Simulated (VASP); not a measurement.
# TiN (Fm-3m) in VASP: single point with PBE

Aim: the single point of TiN with PBE.

Everything below comes from runs of VASP 6.6.1. Logs are shortened: lines on timing, memory, paths and dates and some standing lists are left out, and cuts for length are marked.

## 1. The cell of the first run

It takes space group Fm-3m (No. 225, cubic). Conventional cell: a = 4.238 Å, b = 4.238 Å, c = 4.238 Å, α = 90.00°, β = 90.00°, γ = 90.00°. Ti (site symmetry m-3m) has 6 N at 2.12 Å within 2.8 Å. N (site symmetry m-3m) has 6 Ti at 2.12 Å within 2.8 Å.

## 2. Single point, PBE

The input, POSCAR:

```
TiN
1.0
    0.0000000000      2.1190000000      2.1190000000
    2.1190000000      0.0000000000      2.1190000000
    2.1190000000      2.1190000000      0.0000000000
Ti N
1 1
Direct
    0.0000000000      0.0000000000      0.0000000000
    0.5000000000      0.5000000000      0.5000000000
```

The input, INCAR.step1:

```
SYSTEM = TiN
ALGO     = Normal         ! electronic algorithm
EDIFF    = 1E-6           ! SCF threshold, eV
ENCUT    = 520            ! plane-wave cutoff, eV
GGA      = PE             ! functional
GGA_COMPAT= .FALSE.      
ISIF     = 2              ! what is computed and relaxed
ISMEAR   = 1              ! smearing method
LASPH    = .TRUE.         ! aspherical terms in the spheres
LCHARG   = .TRUE.         ! write CHGCAR
LMAXMIX  = 4              ! l up to which the mixer works
LORBIT   = 11             ! projections on sites
LREAL    = .FALSE.        ! projectors in reciprocal space
LWAVE    = .FALSE.        ! write WAVECAR
NBANDS   = 16             ! bands
NEDOS    = 2001           ! points of the DOS
NELM     = 120            ! most SCF steps
PREC     = Accurate       ! precision mode
SIGMA    = 0.1            ! smearing width, eV
```

The input, KPOINTS.step1:

```
k-points
0
G
  13 13 13
  0 0 0
```

The input, INCAR.step2:

```
SYSTEM = TiN
ALGO     = Normal         ! electronic algorithm
EDIFF    = 1E-6           ! SCF threshold, eV
ENCUT    = 520            ! plane-wave cutoff, eV
GGA      = PE             ! functional
GGA_COMPAT= .FALSE.      
ICHARG   = 11             ! starting density
ISIF     = 2              ! what is computed and relaxed
ISMEAR   = -5             ! smearing method
LASPH    = .TRUE.         ! aspherical terms in the spheres
LCHARG   = .FALSE.        ! write CHGCAR
LMAXMIX  = 4              ! l up to which the mixer works
LORBIT   = 11             ! projections on sites
LREAL    = .FALSE.        ! projectors in reciprocal space
LWAVE    = .FALSE.        ! write WAVECAR
NBANDS   = 16             ! bands
NEDOS    = 2001           ! points of the DOS
NELM     = 120            ! most SCF steps
PREC     = Accurate       ! precision mode
SIGMA    = 0.1            ! smearing width, eV
```

The input, KPOINTS.step2:

```
k-points
0
G
  20 20 20
  0 0 0
```

Potentials or basis: VASP PAW PBE potentials, release 64 (Ti_sv, N).

Run with:

```
cat potpaw_PBE.64/Ti_sv/POTCAR potpaw_PBE.64/N/POTCAR > POTCAR
cp INCAR.step1 INCAR
cp KPOINTS.step1 KPOINTS
mpirun -np 1 vasp_std > vasp.out
cp INCAR.step2 INCAR
cp KPOINTS.step2 KPOINTS
mpirun -np 1 vasp_std > vasp.out
```

OUTCAR:

```text
SYSTEM = TiN
   EDIFF = 1E-6
   ENCUT = 520
   GGA = PE
   ICHARG = 11
   ISIF = 2
   ISMEAR = -5
   LASPH = .TRUE.
   LORBIT = 11
   LREAL = .FALSE.
   NELM = 120
   PREC = Accurate

 ion  position               nearest neighbor table
   1  0.000  0.000  0.000-   2 2.12   2 2.12   2 2.12   2 2.12   2 2.12   2 2.12
   2  0.500  0.500  0.500-   1 2.12   1 2.12   1 2.12   1 2.12   1 2.12   1 2.12

  LATTYP: Found a face centered cubic cell.
 ALAT       =     4.2380000000

  Lattice vectors:

 A1 = (   0.0000000000,   2.1190000000,   2.1190000000)
 A2 = (   2.1190000000,   0.0000000000,   2.1190000000)
 A3 = (   2.1190000000,   2.1190000000,   0.0000000000)

Analysis of symmetry for initial positions (statically):
=====================================================================
 Subroutine PRICEL returns:
 Original cell was already a primitive cell.

 Routine SETGRP: Setting up the symmetry group for a
 face centered cubic supercell.

 Subroutine GETGRP returns: Found 48 space group operations
 (whereof 48 operations were pure point group operations)
 out of a pool of 48 trial point group operations.

The static configuration has the point symmetry O_h .

Analysis of symmetry for dynamics (positions and initial velocities):
=====================================================================
 Subroutine PRICEL returns:
 Original cell was already a primitive cell.

 Routine SETGRP: Setting up the symmetry group for a
 face centered cubic supercell.

 Subroutine GETGRP returns: Found 48 space group operations
 (whereof 48 operations were pure point group operations)
 out of a pool of 48 trial point group operations.

The dynamic configuration has the point symmetry O_h .

 Subroutine INISYM returns: Found 48 space group operations
 (whereof 48 operations are pure point group operations),
 and found     1 'primitive' translations

----------------------------------------------------------------------------------------

                                     Primitive cell

  volume of cell :      19.0293

  direct lattice vectors                    reciprocal lattice vectors
     0.000000000  2.119000000  2.119000000    -0.235960359  0.235960359  0.235960359
     2.119000000  0.000000000  2.119000000     0.235960359 -0.235960359  0.235960359
     2.119000000  2.119000000  0.000000000     0.235960359  0.235960359 -0.235960359

  length of vectors
     2.996718539  2.996718539  2.996718539     0.408695330  0.408695330  0.408695330

  position of ions in fractional coordinates (direct lattice)
     0.000000000  0.000000000  0.000000000
     0.500000000  0.500000000  0.500000000

  ion indices of the primitive-cell ions
   primitive index   ion index
                 1           1
                 2           2

----------------------------------------------------------------------------------------

 KPOINTS: k-points

Automatic generation of k-mesh.
 Grid dimensions read from file:
 generate k-points for:   20   20   20

 Generating k-lattice:

  Cartesian coordinates                     Fractional coordinates (reciprocal lattice)
    -0.011798018  0.011798018  0.011798018     0.050000000  0.000000000  0.000000000
     0.011798018 -0.011798018  0.011798018     0.000000000  0.050000000  0.000000000
     0.011798018  0.011798018 -0.011798018     0.000000000  0.000000000  0.050000000

  Length of vectors
     0.020434766  0.020434766  0.020434766

  Shift w.r.t. Gamma in fractional coordinates (k-lattice)
     0.000000000  0.000000000  0.000000000

 TETIRR: Found   1093 inequivalent tetrahedra from    48000

 Subroutine IBZKPT returns following result:
 ===========================================

 Found    256 irreducible k-points:

 Following reciprocal coordinates:
            Coordinates               Weight
  0.000000  0.000000  0.000000      1.000000
  0.050000  0.000000  0.000000      8.000000
  0.100000  0.000000  0.000000      8.000000
  0.150000  0.000000  0.000000      8.000000
  0.200000  0.000000  0.000000      8.000000
  0.250000  0.000000  0.000000      8.000000
[... 16 lines left out ...]
 -0.400000  0.050000  0.000000     24.000000
 -0.350000  0.050000  0.000000     24.000000
 [... further k-points ...]
   k-points           NKPTS =    256   k-points in BZ     NKDIM =    256   number of bands    NBANDS=     16
   number of dos      NEDOS =   2001   number of ions     NIONS =      2
   total plane-waves  NPLWV =  13824
   dimension x,y,z NGX =    24 NGY =   24 NGZ =   24
   dimension x,y,z NGXF=    48 NGYF=   48 NGZF=   48
   ions per type =               1   1
   NGX,Y,Z   is equivalent  to a cutoff of  13.31, 13.31, 13.31 a.u.
   NGXF,Y,Z  is equivalent  to a cutoff of  26.63, 26.63, 26.63 a.u.
 SYSTEM =  TiN
   PREC   = accura    normal or accurate (medium, high low for compatibility)
   ISTART =      0    job   : 0-new  1-cont  2-samecut
   ICHARG =     11    charge: 1-file 2-atom 10-const
   ISPIN  =      1    spin polarized calculation?
   LNONCOLLINEAR =      F non collinear calculations
   LSORBIT =      F    spin-orbit coupling
   LASPH  =      T    aspherical Exc in radial PAW
   ENCUT  =  520.0 eV  38.22 Ry    6.18 a.u.   5.57  5.57  5.57*2*pi/ulx,y,z
   NELM   =    120;   NELMIN=  2; NELMDL=  0     # of ELM steps
   EDIFF  = 0.1E-05   stopping-criterion for ELM
   LREAL  =      F    real-space projection
   EDIFFG = 0.1E-04   stopping-criterion for IOM
   NSW    =      0    number of steps for IOM
   IBRION =     -1    ionic relax: 0-MD 1-quasi-New 2-CG
   NFREE  =      0    steps in history (QN), initial steepest desc. (CG)
   ISIF   =      2    stress and relaxation
   ISYM   =      2    0-nonsym 1-usesym 2-fastsym
   POTIM  = 0.5000    time-step for ionic-motion
   TEBEG  =    0.0;   TEEND  =   0.0 temperature during run
   PSTRESS=    0.0 pullay stress
   NELECT =      17.0000    total number of electrons
   NUPDOWN=      -1.0000    fix difference up-down
   EMIN   =  10.00;   EMAX   =-10.00  energy-range for DOS
   EFERMI =   0.00;   METHOD = LEGACY
   ISMEAR =    -5;   SIGMA  =   0.10  broadening in eV -4-tet -1-fermi 0-gaus
   EFERMI_NEDOS =   21; number of points for ismear=-14 and -15
   IALGO  =     38    algorithm
   IMIX   =      4    mixing-type and parameters
     AMIX     =   0.40;   BMIX     =  1.00
     AMIX_MAG =   1.60;   BMIX_MAG =  1.00
  volume/ion in A,a.u.               =       9.51        64.21
  Fermi-wavevector in a.u.,A,eV,Ry     =   1.576704  2.979539 33.824024  2.485996
  Thomas-Fermi vector in A             =   2.677497
   LORBIT       =     11    0 simple, 1 ext, 2 COOP (PROOUT), +10 PAW based schemes
   GGA     = PE    functional components
   LHFCALC =     F    Hartree Fock is set to
   AEXX    =    0.0000 exact exchange contribution
   IVDW    =     0    specifies the selected vdW correction
   LEPSILON=     F    determine dielectric tensor
   LRPA    =     F    only Hartree local field effects (RPA)
 non-spin polarized calculation
 Fermi weights with tetrahedron method with Bloechl corrections
  energy-cutoff  :      520.00
  volume of cell :       19.03
 maximum number of plane-waves:       532

 number of electron      17.0000002 magnetization

 Free energy of the ion-electron system (eV)
  ---------------------------------------------------
  ext. energy  EPLUGINS =         0.00000000
  ---------------------------------------------------
  free energy    TOTEN  =       -19.63565103 eV

  energy without entropy =      -19.63565103  energy(sigma->0) =      -19.63565103

 E-fermi :  11.4941     XC(G=0): -13.0344

 val. band max:       11.5057598518   @ k =  -0.1500   0.1500   0.0000
 cond. band min:      11.4888663670   @ k =   0.2500   0.0500   0.0000
 fundamental gap:     -0.0168934848
 Fermi energy:        11.4940868688

 k-point     1 :       0.0000    0.0000    0.0000
  band No.  band energies     occupation
      1     -46.3801      2.00000
      2     -22.3578      2.00000
      3     -22.3578      2.00000
      4     -22.3578      2.00000
      5      -5.6350      2.00000
      6       9.4356      2.00000
[... 8 lines left out ...]
     15      24.6677      0.00000
     16      31.2638      0.00000

 k-point     2 :       0.0500    0.0000    0.0000
  band No.  band energies     occupation
      1     -46.3777      2.00000
      2     -22.3745      2.00000
      3     -22.3592      2.00000
      4     -22.3592      2.00000
      5      -5.5858      2.00000
      6       9.1332      2.00000
[... 8 lines left out ...]
     15      24.7085      0.00000
     16      31.1954      0.00000

 k-point     3 :       0.1000    0.0000    0.0000
  band No.  band energies     occupation
      1     -46.3708      2.00000
      2     -22.4228      2.00000
      3     -22.3632      2.00000
      4     -22.3632      2.00000
      5      -5.4414      2.00000
      6       8.4605      2.00000
[... 8 lines left out ...]
     15      24.7822      0.00000
     16      30.9812      0.00000

 k-point     4 :       0.1500    0.0000    0.0000
  band No.  band energies     occupation
      1     -46.3600      2.00000
      2     -22.4973      2.00000
      3     -22.3695      2.00000
      4     -22.3695      2.00000
      5      -5.2107      2.00000
      6       7.6435      2.00000
[... 8 lines left out ...]
     15      24.7749      0.00000
     16      30.5509      0.00000

 k-point     5 :       0.2000    0.0000    0.0000
  band No.  band energies     occupation
      1     -46.3465      2.00000
      2     -22.5898      2.00000
      3     -22.3774      2.00000
      4     -22.3774      2.00000
      5      -4.9083      2.00000
      6       6.7804      2.00000
[... 8 lines left out ...]
     15      24.6184      0.00000
     16      29.8878      0.00000

 k-point     6 :       0.2500    0.0000    0.0000
  band No.  band energies     occupation
      1     -46.3313      2.00000
      2     -22.6907      2.00000
      3     -22.3861      2.00000
      4     -22.3861      2.00000
      5      -4.5540      2.00000
      6       5.9293      2.00000
[... 8 lines left out ...]
     15      24.4092      0.00000
     16      29.0547      0.00000
[... 267 lines left out ...]
 k-point    21 :       0.5000    0.0500    0.0000
  band No.  band energies     occupation
      1     -46.2813      2.00000
      2     -22.9991      2.00000
      3     -22.4234      2.00000
      4     -22.4178      2.00000
      5      -3.1968      2.00000
      6       3.4601      2.00000
[... 8 lines left out ...]
     15      25.1829      0.00000
     16      26.0178      0.00000

 k-point    22 :      -0.4500    0.0500    0.0000
  band No.  band energies     occupation
      1     -46.2821      2.00000
      2     -22.9941      2.00000
      3     -22.4261      2.00000
      4     -22.4142      2.00000
      5      -3.2225      2.00000
      6       3.4998      2.00000
[... 8 lines left out ...]
     15      25.1392      0.00000
     16      26.0330      0.00000

 k-point    23 :      -0.4000    0.0500    0.0000
  band No.  band energies     occupation
      1     -46.2876      2.00000
      2     -22.9600      2.00000
      3     -22.4258      2.00000
      4     -22.4080      2.00000
      5      -3.3973      2.00000
      6       3.7761      2.00000
[... 8 lines left out ...]
     15      24.9064      0.00000
     16      26.3210      0.00000

 k-point    24 :      -0.3500    0.0500    0.0000
  band No.  band energies     occupation
      1     -46.2973      2.00000
      2     -22.8999      2.00000
      3     -22.4225      2.00000
      4     -22.4000      2.00000
      5      -3.6844      2.00000
      6       4.2523      2.00000
[... 8 lines left out ...]
     15      24.5909      0.00000
     16      26.8366      0.00000

 [... further k-points ...]

------------------------ aborting loop because EDIFF is reached ----------------------------------------

  FORCE on cell =-STRESS in cart. coord.  units (eV):
  Direction    XX          YY          ZZ          XY          YZ          ZX
  --------------------------------------------------------------------------------------
  -------------------------------------------------------------------------------------
  Total        0.2315444      0.2315444      0.2315444      0.0000000     -0.0000000     -0.0000000
  in kB       19.4949413     19.4949413     19.4949413      0.0000000     -0.0000000     -0.0000000
  external PRESSURE =      19.4949413 kB  Pullay stress =       0.0000000 kB

 VOLUME and BASIS-vectors are now :
 -----------------------------------------------------------------------------
  energy-cutoff  :      520.00
  volume of cell :       19.03
      direct lattice vectors                 reciprocal lattice vectors
     0.000000000  2.119000000  2.119000000    -0.235960359  0.235960359  0.235960359
     2.119000000  0.000000000  2.119000000     0.235960359 -0.235960359  0.235960359
     2.119000000  2.119000000  0.000000000     0.235960359  0.235960359 -0.235960359

 POSITION                                       TOTAL-FORCE (eV/Angst)
 -----------------------------------------------------------------------------------
      0.00000      0.00000      0.00000         0.000000     -0.000000     -0.000000
      2.11900      2.11900      2.11900        -0.000000      0.000000      0.000000
 -----------------------------------------------------------------------------------
    total drift:                                0.000000     -0.000000      0.000000

  FREE ENERGIE OF THE ION-ELECTRON SYSTEM (eV)
  ---------------------------------------------------
  free  energy   TOTEN  =       -19.6356510295 eV

  energy  without entropy=      -19.6356510295  energy(sigma->0) =      -19.63565103

 total charge

# of ion       s       p       d       tot
------------------------------------------
    1        2.183   6.230   1.973  10.386
    2        1.247   2.510   0.000   3.757
--------------------------------------------------
tot          3.430   8.739   1.973  14.143
```

Wall time 53 s (1 thread of Intel Xeon (Emerald Rapids), shared host); peak memory 0.2 GiB.

What came out:

| Property | Result |
| --- | --- |
| Valence electrons inside the program's atomic spheres | Ti 10.39; N 3.76 |

Caveat: an odd number of electrons without spin polarisation forces a metal; a magnetic or distorted state may lie lower.
